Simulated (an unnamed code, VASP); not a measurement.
**Sn: VASP beside the unnamed code**

The input INCAR:

```
  ALGO = Fast
  EDIFF = 1E-6
  ENCUT = 520
  GGA = PS
  ISIF = 2
  ISMEAR = 0
  LASPH = True
  LCHARG = False
  LREAL = False
  LWAVE = False
  NBANDS = 21
  NELM = 80
  PREC = Accurate
  SIGMA = 0.15
```

Contents of KPOINTS:

```
k-points
0
Gamma
  24 24 24
```

The input POSCAR:

```
Sn
1.0
   -2.9497666264      2.9497666264      1.5443787660
    2.9497666264     -2.9497666264      1.5443787660
    2.9497666264      2.9497666264     -1.5443787660
Sn
2
Direct
    0.7500000000      0.2500000000      0.5000000000
    0.0000000000      0.0000000000      0.0000000000
```

Input for the unnamed code:

```yaml
crystal:
  lattice:
    - [-2.9497666264, 2.9497666264, 1.544378766]
    - [2.9497666264, -2.9497666264, 1.544378766]
    - [2.9497666264, 2.9497666264, -1.544378766]
  atoms:
    - { symbol: Sn, position: [0.75, 0.25, 0.5] }
    - { symbol: Sn, position: [0.0, 0.0, 0.0] }
basis:
  ecutwfc: 420
kpoints:
  mp_grid: { grid: [24, 24, 24] }
hamiltonian:
  xc: pbesol
scf:
  occupations: { method: gaussian, width: 0.15 }
output:
  forces: true
  stress: true
  eigenvalues: true
```

Alike in both runs: task single point; functional PBEsol; k mesh 24 × 24 × 24; occupations gaussian, width 0.15 eV; no spin polarisation.

|  | VASP | unnamed code |
| --- | --- | --- |
| version | VASP 6.6.1 | unnamed code |
| potentials or method | VASP PAW PBE potentials, release 64 (Sn_d) | scalar-relativistic, plane waves, PAW |
| plane-wave cutoff (eV) | 520 | 420 |
| valence electrons in the cell | 28 | 28 |

The unnamed code gave:

- gap on the k mesh at the Fermi level (eV): none
- pressure (GPa): 0.1
- traceless stress, the component that is largest in VASP (GPa): 1.44

Task: What did VASP give for the same quantities?

Result: gap on the k mesh at the Fermi level (eV): none; pressure (GPa): 0.0; traceless stress, the component that is largest in VASP (GPa): 1.44.

VASP's potentials were made for PBE, not for PBEsol. A gap of «none» marks a metal or a gap that the smearing closes.

Cost of the runs:

|  | VASP | unnamed code |
| --- | --- | --- |
| wall time | not given | 71 s |
| run on | 1 core | 1 thread |
| processor | Intel Xeon 6975P-C (Granite Rapids) | Intel Xeon at 2.7 GHz |
| launch command | `mpirun -np 1 vasp_std > vasp.out` | `dft run input.yaml --threads 1 --pin off --max-ram 2560MiB --backend cpu --events-out ev --progress --plain --runs-dir out` |

Each time is that of a single run on a host shared with other jobs, which can slow it. A run may also have computed things that aren't shown. The unnamed code was a development build. These times show the scale of the cost.
